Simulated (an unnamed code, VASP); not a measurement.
Al2O3 in VASP and in the unnamed code

```
Al O
1.0
     3.15695    0.00000    0.00000
     0.00000   12.01666    0.00000
    -1.39508    0.00000    5.01201
Al O
8 12
Direct
  0.58025 0.83422 0.15806
  0.81894 0.56679 0.17807
  0.18106 0.06679 0.32193
  0.41975 0.33422 0.34194
  0.58025 0.66578 0.65806
  0.81894 0.93321 0.67807
  0.18106 0.43321 0.82193
  0.41975 0.16578 0.84194
  0.01835 0.87375 0.00607
  0.59637 0.69445 0.00566
  0.67312 0.99207 0.30987
  0.32688 0.49207 0.19013
  0.98165 0.37375 0.49393
  0.40363 0.19445 0.49434
  0.59637 0.80555 0.50566
  0.01835 0.62625 0.50607
  0.67312 0.50793 0.80987
  0.32688 0.00793 0.69013
  0.40363 0.30555 0.99434
  0.98165 0.12625 0.99393
```

Alike in both runs: task electric field gradients; functional r2SCAN; k mesh 8 × 2 × 5; occupations fermi-dirac, width 0.02 eV; no spin polarisation.

|  | VASP | unnamed code |
| --- | --- | --- |
| version | VASP 6.6.1 | unnamed code |
| potentials or method | VASP PAW PBE potentials, release 64 (Al, O) | plane-wave PAW, scalar-relativistic |
| plane-wave cutoff (eV) | 520 | 500 |
| valence electrons in the cell | 96 | 96 |

```csv
,VASP,unnamed code,unnamed code less VASP
gap on the k mesh at the Fermi level (eV),5.21,5.21,-0.004
pressure (GPa),0.3,0.6,+0.30
"traceless stress, the component that is largest in VASP (GPa)",-0.07,0.00,+0.072
rms of the force components (eV/Å),0.012,0.015,+0.0028
size of Vzz on the site where it differs most (V/Å²),72.2,74.4,+2.23
```

VASP's potentials were made for PBE, not for r2SCAN. Atom by atom the forces differ by 0.006 eV/Å (rms over components).

Cost of the runs:

- unnamed code: 92 s of wall time on 1 thread of an Arm Neoverse V2, started by `dft run input.yaml --threads 1 --pin off --max-ram 2560MiB --backend cpu --events-out ev --progress --plain --runs-dir out`.

Each time is that of a single run on a shared host, so it is rough. A run may also have computed things that aren't shown. The unnamed code was a development build. These times show the scale of the cost.
